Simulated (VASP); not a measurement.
# Rb3Be4Si4O14 (a cell with a defect) in VASP: further runs, part 2 of 3

VASP 6.6.1. The steps go on from the part before.

### Step 3. Single point, PBEsol

File INCAR:

```
PREC     = Accurate       # precision mode
ENCUT    = 520            # plane-wave cutoff, eV
EDIFF    = 1E-6           # SCF threshold, eV
ISMEAR   = -1             # smearing method
SIGMA    = 0.05           # smearing width, eV
LREAL    = Auto         
LASPH    = True           # aspherical terms in the spheres
NELM     = 100            # most SCF steps
ALGO     = Normal         # electronic algorithm
ISIF     = 2              # what is computed and relaxed
LWAVE    = False          # write WAVECAR
LCHARG   = True           # write CHGCAR
GGA      = PS             # functional
LELF     = True           # ELF
LVHAR    = True         
NELECT   = 136.0        
NBANDS   = 86             # bands
```

File KPOINTS:

```
Automatic mesh
0
Gamma
  2 1 1
```

File POSCAR:

```
Rb3Be4Si4O14
1.0
    5.3039250000      0.0000000000      0.0000000000
    0.0000000000      8.6078830000      0.0000000000
    0.0000000000      0.0000000000      9.1941650000
Rb Be Si O
3 4 4 14
Direct
    0.4985364612     -0.0355139585      0.4613360757
   -0.0363315846      0.0058899499      0.1007378049
    0.5055124271      0.4765050826      0.4451627744
    0.5532129508      0.2500150153      0.7928941889
    0.9648137936      0.7247658919      0.3020176384
    0.0167800261      0.2683005798      0.3117085673
    0.4853386879      0.7843624269      0.7703799094
    0.9742973364      0.8309243980      0.6200019251
    0.0331829730      0.1980858708      0.6327273874
    0.5083782293      0.3150135753      0.1333454425
    0.4616958196      0.7125213017      0.1268848231
    0.2611650806      0.7567249694      0.6619198154
    0.0185522985      0.2448918044      0.4619886635
    0.2446113020      0.7779613176      0.2301242147
    0.8055166693      0.2781636321      0.1920783453
    0.8257846783      0.2815442543      0.7308765940
   -0.0249249377      0.0178441087      0.5836962900
    0.7414131987      0.8243490298      0.7283423780
    0.9548023398      0.7689579424      0.4541141039
    0.4620163370      0.5170841658      0.1182380347
    0.5285708226      0.2332164598      0.9693321797
    0.3454611443      0.2131418375      0.2611330121
    0.3177269664      0.2404423945      0.6950712762
    0.5238007702      0.7891138855      0.9808938604
    0.6959940044      0.7256139518      0.2334089066
```

Potentials or basis: VASP PAW PBE potentials, release 64 (Rb_sv, Be, Si, O).

On the command line:

```sh
cat potpaw_PBE.64/Rb_sv/POTCAR potpaw_PBE.64/Be/POTCAR potpaw_PBE.64/Si/POTCAR potpaw_PBE.64/O/POTCAR > POTCAR
mpirun -np 1 vasp_std > vasp.out
```

OUTCAR:

```text
PREC = Accurate
   ENCUT = 520
   EDIFF = 1E-6
   ISMEAR = -1
   LREAL = Auto
   LASPH = True
   NELM = 100
   ISIF = 2
   GGA = PS
   NELECT = 136.0

 ion  position               nearest neighbor table
   1  0.499  0.964  0.461-  17 2.80  12 2.86  22 2.94  19 2.95  14 2.99  18 3.02  17 3.03  25 3.12
                             8 3.13   7 3.24  19 3.34  23 3.34   8 3.34  13 3.51   5 3.54   9 3.55
   2  0.964  0.006  0.101-  15 2.63  14 2.74   6 2.99   5 3.05  25 3.05  22 3.08  24 3.18  21 3.26
                            10 3.61  11 3.66  24 3.68  11 3.68  21 3.78  19 3.84  10 3.94   1 4.15
   3  0.506  0.477  0.445-  22 2.95  20 3.03  25 3.07  10 3.19  23 3.22  13 3.27  15 3.30  13 3.38
                             6 3.38  12 3.39  19 3.47   6 3.47   5 3.50  14 3.54  16 3.55  11 3.57
   4  0.553  0.250  0.793-  23 1.54  16 1.58  21 1.63   3 3.75   1 3.93
   5  0.965  0.725  0.302-  19 1.45  25 1.56  14 1.69   2 3.05   3 3.50   1 3.54   1 3.80   3 3.81
[... 10 lines left out ...]
  11  0.462  0.713  0.127-  24 1.53  25 1.59  14 1.59  20 1.68   3 3.57   2 3.66   2 3.68   1 3.77

  12  0.261  0.757  0.662-   7 1.57   8 1.69   1 2.86   3 3.39
  13  0.019  0.245  0.462-   6 1.40   9 1.62   3 3.27   3 3.38   1 3.51   1 3.67
  14  0.245  0.778  0.230-  11 1.59   5 1.69   2 2.74   1 2.99   3 3.54
[... 314 lines left out ...]
      3     -24.8328      2.00000
      4     -19.6400      2.00000
      5     -18.5737      2.00000
      6     -18.3763      2.00000
[... 72 lines left out ...]
     79       7.3132      0.00000
     80       7.4316      0.00000
 [bands above 80 left out]

------------------------ aborting loop because EDIFF is reached ----------------------------------------

  FORCE on cell =-STRESS in cart. coord.  units (eV):
  Direction    XX          YY          ZZ          XY          YZ          ZX
  --------------------------------------------------------------------------------------
  -------------------------------------------------------------------------------------
  Total       -4.9728057      1.0458133      5.3337892      3.7418307     -1.6607991     -2.5010753
  in kB      -18.9804301      3.9917074     20.3582485     14.2819891     -6.3390134     -9.5462175
  external PRESSURE =       1.7898419 kB  Pullay stress =       0.0000000 kB

 VOLUME and BASIS-vectors are now :
 -----------------------------------------------------------------------------
  energy-cutoff  :      520.00
  volume of cell :      419.76
      direct lattice vectors                 reciprocal lattice vectors
     5.303925000  0.000000000  0.000000000     0.188539619  0.000000000  0.000000000
     0.000000000  8.607883000  0.000000000     0.000000000  0.116172583  0.000000000
     0.000000000  0.000000000  9.194165000     0.000000000  0.000000000  0.108764635

 POSITION                                       TOTAL-FORCE (eV/Angst)
 -----------------------------------------------------------------------------------
      2.64420      8.30218      4.24160        -0.361300      0.324973     -0.747923
      5.11123      0.05070      0.92620        -0.055238     -0.163905     -0.939903
      2.68120      4.10170      4.09290         0.047779      0.060839      0.429173
      2.93420      2.15210      7.29000         0.056210      0.159002      1.471923
      5.11730      6.23870      2.77680         0.089812      1.179920     -1.907343
      0.08900      2.30950      2.86590         0.777857     -0.456364     -3.113580
[... 17 lines left out ...]
      2.77820      6.79260      9.01850        -0.838343      1.372480     -4.810998
      3.69150      6.24600      2.14600         3.528437      0.541829      1.589490
 -----------------------------------------------------------------------------------
    total drift:                                0.004174     -0.011835     -0.002131

  FREE ENERGIE OF THE ION-ELECTRON SYSTEM (eV)
  ---------------------------------------------------
  free  energy   TOTEN  =      -173.2694422292 eV

  energy  without entropy=     -173.2694422292  energy(sigma->0) =     -173.26944223
```

OSZICAR:

```text
N       E                     dE             d eps       ncg     rms          rms(c)
DAV:   1     0.938446039780E+03    0.93845E+03   -0.67317E+04   344   0.142E+03
DAV:   2    -0.110128231241E+03   -0.10486E+04   -0.10245E+04   452   0.323E+02
DAV:   3    -0.198931755816E+03   -0.88804E+02   -0.88371E+02   432   0.102E+02
DAV:   4    -0.200898158161E+03   -0.19664E+01   -0.19619E+01   472   0.163E+01
DAV:   5    -0.200982152070E+03   -0.83994E-01   -0.83969E-01   520   0.253E+00    0.342E+01
DAV:   6    -0.174317483797E+03    0.26665E+02   -0.10810E+02   394   0.368E+01    0.164E+01
DAV:   7    -0.173748126895E+03    0.56936E+00   -0.62404E+00   424   0.859E+00    0.734E+00
DAV:   8    -0.173304589299E+03    0.44354E+00   -0.70226E-01   448   0.328E+00    0.295E+00
DAV:   9    -0.173237485866E+03    0.67103E-01   -0.25543E-01   416   0.205E+00    0.567E-01
DAV:  10    -0.173256151999E+03   -0.18666E-01   -0.53981E-02   496   0.897E-01    0.338E-01
DAV:  11    -0.173263253177E+03   -0.71012E-02   -0.67190E-03   400   0.350E-01    0.176E-01
DAV:  12    -0.173268495863E+03   -0.52427E-02   -0.51991E-03   384   0.276E-01    0.634E-02
DAV:  13    -0.173269261390E+03   -0.76553E-03   -0.11683E-03   464   0.168E-01    0.466E-02
DAV:  14    -0.173269415425E+03   -0.15404E-03   -0.34774E-04   384   0.807E-02    0.285E-02
DAV:  15    -0.173269436680E+03   -0.21255E-04   -0.73388E-05   408   0.397E-02    0.109E-02
DAV:  16    -0.173269439775E+03   -0.30947E-05   -0.17854E-05   400   0.180E-02    0.663E-03
DAV:  17    -0.173269441632E+03   -0.18571E-05   -0.66204E-06   408   0.113E-02    0.387E-03
DAV:  18    -0.173269442229E+03   -0.59711E-06   -0.24909E-06   272   0.849E-03
   1 F= -.17326944E+03 E0= -.17326944E+03  d E =-.195223E-10
```

stdout:

```text
POSCAR found type information on POSCAR RbBeSiO
 POSCAR found :  4 types and      25 ions
 scaLAPACK will be used
 -----------------------------------------------------------------------------
|                                                                             |
|                                                                             |
|     You enforced a specific xc type in the INCAR file but a different       |
|     I HOPE YOU KNOW WHAT YOU ARE DOING!                                     |
|                                                                             |
 -----------------------------------------------------------------------------

 LDA part: xc-table for (Slater+PW92), standard interpolation
 POSCAR, INCAR and KPOINTS ok, starting setup
 FFT: planning ... GRIDC
 FFT: planning ... GRID_SOFT
 FFT: planning ... GRID
 WAVECAR not read
 entering main loop
 the old and the new charge density differ
 old charge density:   135.00000 new  136.00000
    0.342E+01
```

Wall time 7.5 min (1 thread of AMD EPYC 7R13 (Zen 3), shared host); peak memory 0.4 GiB.

Results:

```yaml
Free_energy: -173.2694 eV
Largest_force: 5.073 eV/Å
```

Forces on the atoms (eV/Å):
```
Rb  -0.361  0.325 -0.748
Rb  -0.055 -0.164 -0.940
Rb   0.048  0.061  0.429
Be   0.056  0.159  1.472
Be   0.090  1.180 -1.907
Be   0.778 -0.456 -3.114
Be  -0.993 -0.331  2.209
Si   2.390 -0.345 -0.969
Si   1.191  0.925 -0.279
Si   1.551 -0.285 -1.183
Si   0.537 -2.942  1.521
O   -0.589  0.999  1.557
O   -0.437  2.039  1.512
O   -3.210 -0.492  0.588
O    0.380  1.181  1.342
O   -1.230 -0.417  0.231
O    0.987 -0.625  1.695
O    0.484 -0.927 -0.314
O   -0.678 -0.727  2.040
O   -0.913 -3.268  0.247
O   -0.827  0.790  0.032
O   -1.368  2.241 -1.590
O   -0.518 -0.834 -0.610
O   -0.838  1.372 -4.811
O    3.528  0.542  1.589
```

Levels at points of the mesh, in eV from the Fermi level:
| k point | band 65 | band 66 | band 67 | band 68 | band 69 | band 70 | band 71 | band 72 |
| --- | --- | --- | --- | --- | --- | --- | --- | --- |
| (0.00, 0.00, 0.00) | -1.76 | -1.68 | -1.29 | -1.27 | 2.01 | 3.24 | 4.20 | 4.45 |
| (0.50, 0.00, 0.00) | -1.94 | -1.75 | -1.65 | -1.48 | 3.35 | 3.82 | 3.91 | 4.56 |

Caveat: the k points lie up to 0.73 Å⁻¹ apart; the cell carries a net charge on a neutralising background, which shifts energy and pressure; the cell is charged against a uniform background, so pressure and absolute levels hang on convention; the atoms stand as in a frame of molecular dynamics; the PAW data sets were made with another functional, which shifts forces and pressure a little.

[end of part 2 of 3]
